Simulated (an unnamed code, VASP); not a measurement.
# One calculation of YMg2MnC6N6, two programs

```xyz
16
Lattice="0.0000 5.4114 5.4114 5.4114 0.0000 5.4114 5.4114 5.4114 0.0000" Properties=species:S:1:pos:R:3 pbc="T T T"
Y     5.4114    5.4114    5.4114
Mg    2.7057    2.7057    2.7057
Mg    8.1171    8.1171    8.1171
Mn    0.0000    0.0000    0.0000
C     1.8895    5.4114    5.4114
C     5.4114    1.8895    5.4114
C     5.4114    5.4114    1.8895
C     8.9333    5.4114    5.4114
C     5.4114    8.9333    5.4114
C     5.4114    5.4114    8.9333
N     3.0752    5.4114    5.4114
N     5.4114    3.0752    5.4114
N     5.4114    5.4114    3.0752
N     7.7475    5.4114    5.4114
N     5.4114    7.7475    5.4114
N     5.4114    5.4114    7.7475
```

Alike in both runs: functional PBE; k mesh 4 × 4 × 4; occupations gaussian, width 0.1 eV; collinear spin.

The unnamed code relaxed the structure, and its values are those at the end. VASP's run is a single point on that final structure, the one shown.

```csv
,VASP,unnamed code
version,VASP 6.6.1,unnamed code
potentials or method,"VASP PAW PBE potentials, release 64 (Y_sv, Mg, Mn_pv, C, N)","scalar-relativistic, plane waves, PAW"
plane-wave cutoff (eV),520,420
valence electrons in the cell,82,100
```

|  | VASP | unnamed code | unnamed code less VASP |
| --- | --- | --- | --- |
| gap on the k mesh at the Fermi level (eV) | none | none | - |
| pressure (GPa) | 0.5 | 0.2 | -0.33 |
| rms of the force components (eV/Å) | 0.165 | 0.011 | -0.1543 |
| net moment per atom (μB) | 0.12 | 0.12 | 0.000 |
| size of the moment on the site where the two differ most (μB) | 0.18 | 0.55 | +0.374 |

Site moments also hang on the region over which each program counts them. A gap of «none» marks a metal or a gap that the smearing closes. One of these differences is far larger than is usual between the two programs; its cause wasn't traced. VASP's potentials hold 82 valence electrons a cell and the unnamed code's 100, so a difference there can come from the potentials and not from the codes.

Noted on VASP's run: the standard files for N, O and F lose accuracy on very short bonds.

Cost of the runs:

- unnamed code: 172 s of wall time on 1 thread of an Arm Neoverse V2, started by `dft run input.yaml --threads 1 --pin off --max-ram 2560MiB --backend cpu --events-out ev --progress --plain --runs-dir out`.

Each time is that of a single run on a shared host, so it is rough. The unnamed code's time covers its whole relaxation, of 5 steps. The unnamed code was a development build. These times show the scale of the cost.
